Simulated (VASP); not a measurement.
Write the native input for VASP 6.6.1 that does the following.

- Task: single point
- Functional: PBE
- Dispersion: D3(BJ)
- Potentials or basis: VASP PAW PBE potentials, release 64 (In_d, P)
- Cutoff: 400 eV
- k mesh: 9 × 9 × 1
- Occupations: gaussian, width 0.05 eV
- Spin: no spin polarisation
- Dipole correction: yes
- Further INCAR settings: ALGO = Normal; EDIFF = 1e-06; NBANDS = 26; NELMDL = -8

The structure of InP lies in POSCAR:

```
InP
1.0
    4.2027845881      0.0000000000      0.0000000000
   -2.1013922941      3.6397182199      0.0000000000
    0.0000000000      0.0000000000     18.5084778349
In P
2 2
Direct
    0.3333333333      0.6666666667      0.2703754983
    0.3333333333      0.6666666667      0.4845605303
    0.6666666667      0.3333333333      0.2431318253
    0.6666666667      0.3333333333      0.4573168573
```

This cell differs from its parent crystal: layers slid over each other.

These files were run (other wordings do the same):

INCAR

```
PREC = Accurate
ENCUT = 400
EDIFF = 1E-6
ISMEAR = 0
SIGMA = 0.05
LREAL = False
LASPH = True
NELM = 120
ALGO = Normal
ISIF = 2
LWAVE = False
LCHARG = False
LDIPOL = True
IDIPOL = 3
DIPOL = 0.5 0.5 0.364
GGA = PE
IVDW = 12
NBANDS = 26
GGA_COMPAT = False
NELMDL = -8
```

KPOINTS

```
Automatic mesh
0
Gamma
  9 9 1
```

Potentials or basis: VASP PAW PBE potentials, release 64 (In_d, P).

Command:

```bash
$ cat potpaw_PBE.64/In_d/POTCAR potpaw_PBE.64/P/POTCAR > POTCAR
$ mpirun -np 1 vasp_std > vasp.out
```

It gave:

```
Largest force              : 0.186 eV/Å
Band gap on the k mesh     : 0.09 eV (least direct gap 0.51 eV)
Dispersion energy per atom : -0.188 eV
```

Caveat: the cell differs from its parent crystal (layers slid over each other); semilocal functionals underestimate gaps, and a narrow one can read as zero; spin-orbit coupling is left out, which moves the levels of the heavy elements.

It took 71 s on 1 thread of Intel(R) Xeon(R) Platinum 8488C (Sapphire Rapids), with other jobs on the host, peak memory 0.31 GiB.
